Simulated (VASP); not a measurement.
# AlRu (Pm-3m) in VASP: a series of runs, part 2 of 2

VASP 6.6.1.

**3. Single point, PBE**

INCAR reads:

```
ALGO     = Normal         # electronic algorithm
EDIFF    = 1E-6           # SCF threshold, eV
ENCUT    = 500            # plane-wave cutoff, eV
GGA      = PE             # functional
GGA_COMPAT= F            
ISIF     = 2              # what is computed and relaxed
ISMEAR   = 1              # smearing method
LASPH    = T              # aspherical terms in the spheres
LCHARG   = T              # write CHGCAR
LELF     = T              # ELF
LREAL    = Auto         
LVHAR    = T            
LWAVE    = F              # write WAVECAR
NBANDS   = 158            # bands
NELM     = 120            # most SCF steps
PREC     = Accurate       # precision mode
SIGMA    = 0.1            # smearing width, eV
```

KPOINTS reads:

```
k-points
0
Gamma
  2 2 2
```

POSCAR reads:

```
AlRu
1.0
    0.0000000000      6.0068828226      6.0068828226
    6.0068828226      0.0000000000      6.0068828226
    6.0068828226      6.0068828226      0.0000000000
Al Ru
16 16
Direct
    0.0000000000      0.0000000000      0.0000000000
    0.2500000000      0.2500000000      0.2500000000
    0.0000000000      0.0000000000      0.5000000000
    0.2500000000      0.2500000000      0.7500000000
    0.0000000000      0.5000000000      0.0000000000
    0.2500000000      0.7500000000      0.2500000000
    0.0000000000      0.5000000000      0.5000000000
    0.2500000000      0.7500000000      0.7500000000
    0.5000000000      0.0000000000      0.0000000000
    0.7500000000      0.2500000000      0.2500000000
    0.5000000000      0.0000000000      0.5000000000
    0.7500000000      0.2500000000      0.7500000000
    0.5000000000      0.5000000000      0.0000000000
    0.7500000000      0.7500000000      0.2500000000
    0.5000000000      0.5000000000      0.5000000000
    0.7500000000      0.7500000000      0.7500000000
    0.1250000000      0.1250000000      0.1250000000
    0.3750000000      0.3750000000      0.3750000000
    0.1250000000      0.1250000000      0.6250000000
    0.3750000000      0.3750000000      0.8750000000
    0.1250000000      0.6250000000      0.1250000000
    0.3750000000      0.8750000000      0.3750000000
    0.1250000000      0.6250000000      0.6250000000
    0.3750000000      0.8750000000      0.8750000000
    0.6250000000      0.1250000000      0.1250000000
    0.8750000000      0.3750000000      0.3750000000
    0.6250000000      0.1250000000      0.6250000000
    0.8750000000      0.3750000000      0.8750000000
    0.6250000000      0.6250000000      0.1250000000
    0.8750000000      0.8750000000      0.3750000000
    0.6250000000      0.6250000000      0.6250000000
    0.8750000000      0.8750000000      0.8750000000
```

Potentials or basis: VASP PAW PBE potentials, release 64 (Al, Ru_pv).

Started as:

```bash
> cat potpaw_PBE.64/Al/POTCAR potpaw_PBE.64/Ru_pv/POTCAR > POTCAR
> mpirun -np 1 vasp_std > vasp.out
```

OUTCAR:

```text
EDIFF = 1E-6
   ENCUT = 500
   GGA = PE
   ISIF = 2
   ISMEAR = 1
   LASPH = T
   LREAL = Auto
   NELM = 120
   PREC = Accurate

 ion  position               nearest neighbor table
   1  0.000  0.000  0.000-  17 2.60  32 2.60  21 2.60  24 2.60  25 2.60  28 2.60  30 2.60  19 2.60
                             8 3.00  10 3.00  12 3.00  14 3.00   4 3.00   6 3.00
   2  0.250  0.250  0.250-  17 2.60  18 2.60  19 2.60  20 2.60  21 2.60  22 2.60  25 2.60  26 2.60
                             7 3.00   9 3.00  11 3.00  13 3.00   3 3.00   5 3.00
   3  0.000  0.000  0.500-  19 2.60  30 2.60  22 2.60  23 2.60  26 2.60  27 2.60  17 2.60  32 2.60
                             8 3.00  10 3.00  12 3.00  16 3.00   2 3.00   6 3.00
   4  0.250  0.250  0.750-  19 2.60  20 2.60  17 2.60  18 2.60  23 2.60  24 2.60  27 2.60  28 2.60
                             7 3.00   9 3.00  11 3.00  15 3.00   1 3.00   5 3.00
   5  0.000  0.500  0.000-  21 2.60  28 2.60  17 2.60  23 2.60  26 2.60  20 2.60  29 2.60  32 2.60
                             8 3.00  10 3.00  14 3.00  16 3.00   2 3.00   4 3.00
   6  0.250  0.750  0.250-  21 2.60  22 2.60  17 2.60  18 2.60  23 2.60  24 2.60  29 2.60  30 2.60
                             7 3.00   9 3.00  13 3.00  15 3.00   1 3.00   3 3.00
   7  0.000  0.500  0.500-  23 2.60  26 2.60  21 2.60  18 2.60  19 2.60  28 2.60  30 2.60  31 2.60
                             6 3.00  12 3.00  14 3.00  16 3.00   2 3.00   4 3.00
[... 690 lines left out ...]
    147      12.6617      0.00000
    148      12.6617      0.00000
 [bands above 148 left out]

------------------------ aborting loop because EDIFF is reached ----------------------------------------

  FORCE on cell =-STRESS in cart. coord.  units (eV):
  Direction    XX          YY          ZZ          XY          YZ          ZX
  --------------------------------------------------------------------------------------
  -------------------------------------------------------------------------------------
  Total       -0.7814283     -0.7814283     -0.7814283     -0.0000000      0.0000000      0.0000000
  in kB       -2.8881667     -2.8881667     -2.8881667     -0.0000000      0.0000000      0.0000000
  external PRESSURE =      -2.8881667 kB  Pullay stress =       0.0000000 kB

 VOLUME and BASIS-vectors are now :
 -----------------------------------------------------------------------------
  energy-cutoff  :      500.00
  volume of cell :      433.49
      direct lattice vectors                 reciprocal lattice vectors
     0.000000000  6.006882823  6.006882823    -0.083237848  0.083237848  0.083237848
     6.006882823  0.000000000  6.006882823     0.083237848 -0.083237848  0.083237848
     6.006882823  6.006882823  0.000000000     0.083237848  0.083237848 -0.083237848

 POSITION                                       TOTAL-FORCE (eV/Angst)
 -----------------------------------------------------------------------------------
      0.00000      0.00000      0.00000         0.000000      0.000000      0.000000
      3.00344      3.00344      3.00344        -0.000000      0.000000     -0.000000
      3.00344      3.00344      0.00000        -0.000000      0.000000      0.000000
      6.00688      6.00688      3.00344        -0.000000      0.000000      0.000000
      3.00344      0.00000      3.00344         0.000000      0.000000      0.000000
      6.00688      3.00344      6.00688         0.000000      0.000000     -0.000000
[... 24 lines left out ...]
      7.50860      7.50860      7.50860         0.000000      0.000000     -0.000000
     10.51204     10.51204     10.51204        -0.000000     -0.000000      0.000000
 -----------------------------------------------------------------------------------
    total drift:                                0.000000      0.000000      0.000000

  FREE ENERGIE OF THE ION-ELECTRON SYSTEM (eV)
  ---------------------------------------------------
  free  energy   TOTEN  =      -228.8151137417 eV

  energy  without entropy=     -228.8144614579  energy(sigma->0) =     -228.81489631
```

It took 13 min on 1 thread of Intel Xeon (Emerald Rapids), shared host; peak memory 0.62 GiB.

What came out:

| Item | Value |
| --- | --- |
| Free energy | -228.8151 eV |
| Pressure | -0.3 GPa |
| Band gap on the k mesh | zero (bands 136 and 137 overlap by 0.52 eV) |

Levels at points of the mesh, in eV from the Fermi level:
```tsv
k point	band 131	band 132	band 133	band 134	band 135	band 136	band 137	band 138	band 139	band 140
(0.00, 0.00, 0.00)	-1.00	-1.00	-1.00	-1.00	-1.00	0.33	0.33	0.33	0.57	0.57
(0.50, 0.00, 0.00)	-0.27	-0.27	-0.07	-0.07	-0.07	-0.07	-0.07	-0.07	0.27	0.27
(0.50, 0.50, 0.00)	-0.30	-0.30	-0.30	-0.30	0.45	0.45	0.85	0.85	0.85	0.85
```

Caveat: the k points lie up to 0.45 Å⁻¹ apart, too coarse for converged energies and pressures of a metal.
